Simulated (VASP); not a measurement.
Here is a VASP 6.6.1 calculation.

Contents of INCAR:

```
SYSTEM = TeAu2S3
PREC = Accurate
ENCUT = 500
EDIFF = 1E-7
ISMEAR = 0
SIGMA = 0.15
LREAL = .False.
LASPH = .True.
NELM = 120
ALGO = Normal
ISIF = 3
LWAVE = .False.
LCHARG = .False.
GGA = PE
IBRION = 2
NSW = 36
EDIFFG = -0.08
GGA_COMPAT = .False.
NELMIN = 4
```

The input KPOINTS:

```
regular mesh
0
Gamma
  3 3 2
  0 0 0
```

Contents of POSCAR:

```
TeAu2S3
1.0
    4.7016764500      0.0000000000      0.0000000000
   -2.3508382200      4.0717712400      0.0000000000
    0.0000000000      0.0000000000      8.1069769100
Te S Au
1 3 2
Direct
    0.0000000000      0.0000000000      0.0000000000
    0.3333333300      0.6666666700      0.5000000000
    0.6666666700      0.3333333300      0.5000000000
    0.0000000000      0.0000000000      0.5000000000
    0.3333333300      0.6666666700      0.0000000000
    0.6666666700      0.3333333300      0.0000000000
```

Potentials or basis: VASP PAW PBE potentials, release 64 (Te, S, Au).

Command:

```sh
$ cat potpaw_PBE.64/Te/POTCAR potpaw_PBE.64/S/POTCAR potpaw_PBE.64/Au/POTCAR > POTCAR
$ mpirun -np 1 vasp_std > vasp.out
```

Q: Estimate the band gap on the k mesh.

A: Zero (bands 23 and 24 overlap by 1.11 eV).

Q: Estimate the relaxed volume.

A: 19.09 Å³/atom.

Final structure:
```xyz
6
Lattice="4.9672 0.0000 0.0000 -2.4836 4.3017 0.0000 0.0000 0.0000 5.3609" Properties=species:S:1:pos:R:3 pbc="T T T"
Te    0.0000    0.0000    0.0000
S     0.0000    2.8678    2.6804
S     2.4836    1.4339    2.6804
S     0.0000    0.0000    2.6804
Au    0.0000    2.8678    0.0000
Au    2.4836    1.4339    0.0000
```

Caveat: the k points lie up to 0.59 Å⁻¹ apart in the final cell, too coarse for converged energies and pressures of a metal; the volume moved by over 15 % at a fixed basis, so the end points are rough; spin-orbit coupling is left out, which moves the levels of the heavy elements.

Run time: the PBE cell relaxation behind this (6 atoms in its input) took 9.4 min of wall time on one MPI rank of Intel Xeon 8481C. The host was shared with other jobs.
